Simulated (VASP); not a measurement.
Write the native input for VASP 6.6.1 that does the following.

```
Task                   : single point
Functional             : PBE
Potentials or basis    : VASP PAW PBE potentials, release 64 (Cs_sv, B)
Cutoff                 : 500 eV
k mesh                 : 4 × 4 × 4
Occupations            : gaussian, width 0.1 eV
Spin                   : no spin polarisation
Dipole correction      : no
Further INCAR settings : ALGO = Normal; EDIFF = 1e-06; NBANDS = 26
```

The structure of Cs2B5 lies in POSCAR:

```
Cs2B5
1.0
    0.0000000000      4.0444353900      4.0444353900
    4.0444353900      0.0000000000      4.0444353900
    4.0444353900      4.0444353900      0.0000000000
Cs B
2 5
Direct
    0.7500000000      0.7500000000      0.7500000000
    0.0000000000      0.0000000000      0.0000000000
    0.5000000000      0.5000000000      0.5000000000
    0.1879309100      0.1879309100      0.1879309100
    0.1879309100      0.1879309100      0.4362072600
    0.1879309100      0.4362072600      0.1879309100
    0.4362072600      0.1879309100      0.1879309100
```

The cell was generated, and may not be a known phase.

These files were run (other wordings do the same):

INCAR

```
SYSTEM = Cs2B5
ALGO = Normal
EDIFF = 1E-6
ENCUT = 500
GGA = PE
GGA_COMPAT = .FALSE.
ISIF = 2
ISMEAR = 0
LASPH = .TRUE.
LCHARG = .TRUE.
LELF = .TRUE.
LREAL = .FALSE.
LVHAR = .TRUE.
LWAVE = .FALSE.
NBANDS = 26
NELM = 120
PREC = Accurate
SIGMA = 0.1
```

KPOINTS

```
k-points
0
G
  4 4 4
  0 0 0
```

Potentials or basis: VASP PAW PBE potentials, release 64 (Cs_sv, B).

The run is started by

```console
$ cat potpaw_PBE.64/Cs_sv/POTCAR potpaw_PBE.64/B/POTCAR > POTCAR
$ mpirun -np 1 vasp_std > vasp.out
```

Results of the run:

```yaml
Pressure: 24.6 GPa
Largest_force: 12.901 eV/Å
Band_gap_on_the_k_mesh: zero (an odd number of electrons rules out a gap without spin polarisation)
```

Caveat: the cell stands under pressure; spin-orbit coupling is left out, which moves the levels of the heavy elements; an odd number of electrons without spin polarisation forces a metal; a magnetic or distorted state may lie lower.

Wall time 88 s on 1 thread of Intel Xeon 8481C (shared host), peak memory 0.25 GiB.
